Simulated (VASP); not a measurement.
# HfC (Fm-3m) in VASP: single point with LDA

Aim: the single point of HfC with LDA.

Everything below comes from runs of VASP 6.6.1. Logs are shortened: lines on timing, memory, paths and dates and some standing lists are left out, and cuts for length are marked.

### 1 The cell of the first run

It takes space group Fm-3m (No. 225, cubic). The conventional cell has a = 4.573 Å, b = 4.573 Å, c = 4.573 Å, α = 90.00°, β = 90.00°, γ = 90.00°. Within 3.0 Å of Hf (site symmetry m-3m) lie 6 C at 2.29 Å. Within 3.0 Å of C (site symmetry m-3m) lie 6 Hf at 2.29 Å.

### 2 Single point, LDA

Contents of INCAR:

```
ALGO = Normal ; EDIFF = 1E-6
ENCUT = 600 ; GGA = CA
GGA_COMPAT = False ; ISIF = 2
ISMEAR = 0 ; LASPH = True
LCHARG = True ; LELF = True
LREAL = False ; LVHAR = True
LWAVE = False ; NBANDS = 14
NELM = 120 ; PREC = Accurate
SIGMA = 0.1
```

Contents of KPOINTS:

```
k-points
0
Gamma
  12 12 12
```

Contents of POSCAR:

```
HfC
1.0
    0.0000000000      2.2865993147      2.2865993147
    2.2865993147      0.0000000000      2.2865993147
    2.2865993147      2.2865993147      0.0000000000
Hf C
1 1
Direct
    0.0000000000      0.0000000000      0.0000000000
    0.5000000000      0.5000000000      0.5000000000
```

Potentials or basis: VASP PAW LDA potentials, release 64 (Hf_pv, C).

On the command line:

```
> cat potpaw_LDA.64/Hf_pv/POTCAR potpaw_LDA.64/C/POTCAR > POTCAR
> mpirun -np 1 vasp_std > vasp.out
```

OUTCAR:

```text
EDIFF = 1E-6
   ENCUT = 600
   GGA = CA
   ISIF = 2
   ISMEAR = 0
   LASPH = True
   LREAL = False
   NELM = 120
   PREC = Accurate

 ion  position               nearest neighbor table
   1  0.000  0.000  0.000-   2 2.29   2 2.29   2 2.29   2 2.29   2 2.29   2 2.29
   2  0.500  0.500  0.500-   1 2.29   1 2.29   1 2.29   1 2.29   1 2.29   1 2.29

  LATTYP: Found a face centered cubic cell.
 ALAT       =     4.5731986294

  Lattice vectors:

 A1 = (   0.0000000000,   2.2865993147,   2.2865993147)
 A2 = (   2.2865993147,   0.0000000000,   2.2865993147)
 A3 = (   2.2865993147,   2.2865993147,   0.0000000000)

Analysis of symmetry for initial positions (statically):
=====================================================================
 Subroutine PRICEL returns:
 Original cell was already a primitive cell.

 Routine SETGRP: Setting up the symmetry group for a
 face centered cubic supercell.

 Subroutine GETGRP returns: Found 48 space group operations
 (whereof 48 operations were pure point group operations)
 out of a pool of 48 trial point group operations.

The static configuration has the point symmetry O_h .

Analysis of symmetry for dynamics (positions and initial velocities):
=====================================================================
 Subroutine PRICEL returns:
 Original cell was already a primitive cell.

 Routine SETGRP: Setting up the symmetry group for a
 face centered cubic supercell.

 Subroutine GETGRP returns: Found 48 space group operations
 (whereof 48 operations were pure point group operations)
 out of a pool of 48 trial point group operations.

The dynamic configuration has the point symmetry O_h .

 Subroutine INISYM returns: Found 48 space group operations
 (whereof 48 operations are pure point group operations),
 and found     1 'primitive' translations

----------------------------------------------------------------------------------------

                                     Primitive cell

  volume of cell :      23.9111

  direct lattice vectors                    reciprocal lattice vectors
     0.000000000  2.286599315  2.286599315    -0.218665333  0.218665333  0.218665333
     2.286599315  0.000000000  2.286599315     0.218665333 -0.218665333  0.218665333
     2.286599315  2.286599315  0.000000000     0.218665333  0.218665333 -0.218665333

  length of vectors
     3.233739763  3.233739763  3.233739763     0.378739466  0.378739466  0.378739466

  position of ions in fractional coordinates (direct lattice)
     0.000000000  0.000000000  0.000000000
     0.500000000  0.500000000  0.500000000

  ion indices of the primitive-cell ions
   primitive index   ion index
                 1           1
                 2           2

----------------------------------------------------------------------------------------

 KPOINTS: k-points

Automatic generation of k-mesh.
 Grid dimensions read from file:
 generate k-points for:   12   12   12

 Generating k-lattice:

  Cartesian coordinates                     Fractional coordinates (reciprocal lattice)
    -0.018222111  0.018222111  0.018222111     0.083333333  0.000000000  0.000000000
     0.018222111 -0.018222111  0.018222111     0.000000000  0.083333333  0.000000000
     0.018222111  0.018222111 -0.018222111     0.000000000  0.000000000  0.083333333

  Length of vectors
     0.031561622  0.031561622  0.031561622

  Shift w.r.t. Gamma in fractional coordinates (k-lattice)
     0.000000000  0.000000000  0.000000000

 Subroutine IBZKPT returns following result:
 ===========================================

 Found     72 irreducible k-points:

 Following reciprocal coordinates:
            Coordinates               Weight
  0.000000  0.000000  0.000000      1.000000
  0.083333  0.000000  0.000000      8.000000
  0.166667  0.000000  0.000000      8.000000
  0.250000  0.000000  0.000000      8.000000
  0.333333  0.000000  0.000000      8.000000
  0.416667  0.000000  0.000000      8.000000
[... 16 lines left out ...]
  0.500000  0.166667  0.000000     24.000000
 -0.416667  0.166667  0.000000     24.000000
 [... further k-points ...]
   k-points           NKPTS =     72   k-points in BZ     NKDIM =     72   number of bands    NBANDS=     14
   number of dos      NEDOS =    301   number of ions     NIONS =      2
   total plane-waves  NPLWV =  21952
   dimension x,y,z NGX =    28 NGY =   28 NGZ =   28
   dimension x,y,z NGXF=    56 NGYF=   56 NGZF=   56
   ions per type =               1   1
   NGX,Y,Z   is equivalent  to a cutoff of  14.39, 14.39, 14.39 a.u.
   NGXF,Y,Z  is equivalent  to a cutoff of  28.79, 28.79, 28.79 a.u.
 SYSTEM =  unknown system
   PREC   = accura    normal or accurate (medium, high low for compatibility)
   ISTART =      0    job   : 0-new  1-cont  2-samecut
   ICHARG =      2    charge: 1-file 2-atom 10-const
   ISPIN  =      1    spin polarized calculation?
   LNONCOLLINEAR =      F non collinear calculations
   LSORBIT =      F    spin-orbit coupling
   LASPH  =      T    aspherical Exc in radial PAW
   ENCUT  =  600.0 eV  44.10 Ry    6.64 a.u.   6.46  6.46  6.46*2*pi/ulx,y,z
   NELM   =    120;   NELMIN=  2; NELMDL= -5     # of ELM steps
   EDIFF  = 0.1E-05   stopping-criterion for ELM
   LREAL  =      F    real-space projection
   EDIFFG = 0.1E-04   stopping-criterion for IOM
   NSW    =      0    number of steps for IOM
   IBRION =     -1    ionic relax: 0-MD 1-quasi-New 2-CG
   NFREE  =      0    steps in history (QN), initial steepest desc. (CG)
   ISIF   =      2    stress and relaxation
   ISYM   =      2    0-nonsym 1-usesym 2-fastsym
   POTIM  = 0.5000    time-step for ionic-motion
   TEBEG  =    0.0;   TEEND  =   0.0 temperature during run
   PSTRESS=    0.0 pullay stress
   NELECT =      14.0000    total number of electrons
   NUPDOWN=      -1.0000    fix difference up-down
   EMIN   =  10.00;   EMAX   =-10.00  energy-range for DOS
   EFERMI =   0.00;   METHOD = LEGACY
   ISMEAR =     0;   SIGMA  =   0.10  broadening in eV -4-tet -1-fermi 0-gaus
   EFERMI_NEDOS =   21; number of points for ismear=-14 and -15
   IALGO  =     38    algorithm
   IMIX   =      4    mixing-type and parameters
     AMIX     =   0.40;   BMIX     =  1.00
     AMIX_MAG =   1.60;   BMIX_MAG =  1.00
  volume/ion in A,a.u.               =      11.96        80.68
  Fermi-wavevector in a.u.,A,eV,Ry     =   1.369570  2.588111 25.520732  1.875721
  Thomas-Fermi vector in A             =   2.495433
   LORBIT       =      0    0 simple, 1 ext, 2 COOP (PROOUT), +10 PAW based schemes
   GGA     = CA    functional components
   LHFCALC =     F    Hartree Fock is set to
   AEXX    =    0.0000 exact exchange contribution
   IVDW    =     0    specifies the selected vdW correction
   LEPSILON=     F    determine dielectric tensor
   LRPA    =     F    only Hartree local field effects (RPA)
 non-spin polarized calculation
 Gauss-broadening in eV      SIGMA  =   0.10
  energy-cutoff  :      600.00
  volume of cell :       23.91
 maximum number of plane-waves:       821
 NGX is ok and might be reduce to    28

 number of electron      13.9999999 magnetization

 Free energy of the ion-electron system (eV)
  ---------------------------------------------------
  ext. energy  EPLUGINS =         0.00000000
  ---------------------------------------------------
  free energy    TOTEN  =       -22.89620971 eV

  energy without entropy =      -22.89452756  energy(sigma->0) =      -22.89536863

 E-fermi :   6.2960     XC(G=0): -12.7325

 val. band max:        6.2577040140   @ k =   0.5000   0.5000   0.0000
 cond. band min:       6.3359021053   @ k =   0.4167   0.3333   0.0000
 fundamental gap:      0.0781980913
 Fermi energy:         6.2960006271

 k-point     1 :       0.0000    0.0000    0.0000
  band No.  band energies     occupation
      1     -22.9142      2.00000
      2     -22.9142      2.00000
      3     -22.9142      2.00000
      4      -6.1436      2.00000
      5       7.3022      0.00000
      6       7.3022      0.00000
      7       7.3022      0.00000
      8       7.5618      0.00000
      9       7.5618      0.00000
     10       7.5618      0.00000
     11       9.7262      0.00000
     12       9.7262      0.00000
     13      13.8073      0.00000
     14      17.4357      0.00000

 k-point     2 :       0.0833    0.0000    0.0000
  band No.  band energies     occupation
      1     -22.9746      2.00000
      2     -22.9198      2.00000
      3     -22.9198      2.00000
      4      -5.9523      2.00000
      5       6.1439      1.96847
      6       6.4624      0.01860
      7       6.4624      0.01860
      8       7.9110      0.00000
      9       7.9110      0.00000
     10       8.3090      0.00000
     11      10.6008      0.00000
     12      10.6008      0.00000
     13      14.1736      0.00000
     14      17.9543      0.00000

 k-point     3 :       0.1667    0.0000    0.0000
  band No.  band energies     occupation
      1     -23.1360      2.00000
      2     -22.9351      2.00000
      3     -22.9351      2.00000
      4      -5.4084      2.00000
      5       4.6616      2.00000
      6       5.3413      2.00000
      7       5.3413      2.00000
      8       8.4782      0.00000
      9       8.4782      0.00000
     10       8.8358      0.00000
     11      12.2740      0.00000
     12      12.2740      0.00000
     13      15.0384      0.00000
     14      19.3043      0.00000
[... 324 lines left out ...]
 k-point    23 :       0.5000    0.1667    0.0000
  band No.  band energies     occupation
      1     -23.6567      2.00000
      2     -23.1220      2.00000
      3     -23.0483      2.00000
      4      -2.7179      2.00000
      5       0.8976      2.00000
      6       3.3364      2.00000
      7       3.6761      2.00000
      8       9.3771      0.00000
      9      12.0484      0.00000
     10      12.3407      0.00000
     11      15.1454      0.00000
     12      16.2427      0.00000
     13      18.1095      0.00000
     14      19.3103      0.00000

 k-point    24 :      -0.4167    0.1667    0.0000
  band No.  band energies     occupation
      1     -23.6648      2.00000
      2     -23.1506      2.00000
      3     -23.0280      2.00000
      4      -2.5041      2.00000
      5       0.6545      2.00000
      6       3.3859      2.00000
      7       3.4046      2.00000
      8      10.6033      0.00000
      9      11.4238      0.00000
     10      11.6655      0.00000
     11      15.3573      0.00000
     12      16.8073      0.00000
     13      17.7376      0.00000
     14      19.3697      0.00000

 [... further k-points ...]

------------------------ aborting loop because EDIFF is reached ----------------------------------------

  FORCE on cell =-STRESS in cart. coord.  units (eV):
  Direction    XX          YY          ZZ          XY          YZ          ZX
  --------------------------------------------------------------------------------------
  -------------------------------------------------------------------------------------
  Total        0.0758409      0.0758409      0.0758409      0.0000000      0.0000000     -0.0000000
  in kB        5.0817571      5.0817571      5.0817571      0.0000000      0.0000000     -0.0000000
  external PRESSURE =       5.0817571 kB  Pullay stress =       0.0000000 kB

 VOLUME and BASIS-vectors are now :
 -----------------------------------------------------------------------------
  energy-cutoff  :      600.00
  volume of cell :       23.91
      direct lattice vectors                 reciprocal lattice vectors
     0.000000000  2.286599315  2.286599315    -0.218665333  0.218665333  0.218665333
     2.286599315  0.000000000  2.286599315     0.218665333 -0.218665333  0.218665333
     2.286599315  2.286599315  0.000000000     0.218665333  0.218665333 -0.218665333

 POSITION                                       TOTAL-FORCE (eV/Angst)
 -----------------------------------------------------------------------------------
      0.00000      0.00000      0.00000         0.000000     -0.000000      0.000000
      2.28660      2.28660      2.28660        -0.000000      0.000000     -0.000000
 -----------------------------------------------------------------------------------
    total drift:                                0.000000      0.000000      0.000000

  FREE ENERGIE OF THE ION-ELECTRON SYSTEM (eV)
  ---------------------------------------------------
  free  energy   TOTEN  =       -22.8962097052 eV

  energy  without entropy=      -22.8945275648  energy(sigma->0) =      -22.89536863
```

Run time: 35 s. Hardware: 1 thread of Intel Xeon (Emerald Rapids), shared host; peak memory 0.16 GiB.

What came out:

```yaml
Free_energy: -22.8962 eV
Pressure: 0.5 GPa
Band_gap_on_the_k_mesh: zero (bands 7 and 8 overlap by 1.47 eV)
```

Levels at points of the mesh, in eV from the Fermi level:
```
           k point  band 5  band 6  band 7  band 8  band 9  band 10
(0.00, 0.00, 0.00)    1.01    1.01    1.01    1.27    1.27     1.27
(0.50, 0.00, 0.00)   -6.40   -3.21   -3.21    5.46    5.46     5.98
(0.50, 0.50, 0.00)   -2.48   -2.05   -0.04   -0.04    5.49     6.98
```

Caveat: spin-orbit coupling is left out, which moves the levels of the heavy elements.

The gap in the log of VASP goes by the Fermi energy; the results here count the filled bands.